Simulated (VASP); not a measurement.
Rh, 2 atoms in the cell. Symmetry: P-3m1, No. 164, trigonal system. The conventional cell has a = 2.731 Å, b = 2.731 Å, c = 4.428 Å, α = 90.00°, β = 90.00°, γ = 120.00°. Rh (site symmetry 3m) has 12 Rh at 2.60 to 2.84 Å within 3.4 Å.  This cell differs from its parent crystal: atom 1 (Rh) moved by (+0.000, -0.150) A along y and z.

* Program: VASP 6.6.1
* Task: single point
* Functional: LDA
* Potentials or basis: VASP PAW LDA potentials, release 64 (Rh_pv)
* Cutoff: 520 eV
* k mesh: 21 × 21 × 12
* Occupations: gaussian, width 0.15 eV
* Spin: no spin polarisation
* Dipole correction: no
* Further INCAR settings: ALGO = Fast; EDIFF = 1e-06; NBANDS = 22

Potentials or basis: VASP PAW LDA potentials, release 64 (Rh_pv).

Command:

```bash
$ cat potpaw_LDA.64/Rh_pv/POTCAR > POTCAR
$ mpirun -np 1 vasp_std > vasp.out
```

Hardware: 1 thread of Oxide Virtual Turin-like Processor, on a shared host.

Task: How long does it take, and how much memory?

Result: It took 4.7 min on 1 thread of Oxide Virtual Turin-like Processor, on a shared host, peak memory 0.29 GiB. Counts: scf iterations 13, k points 521.
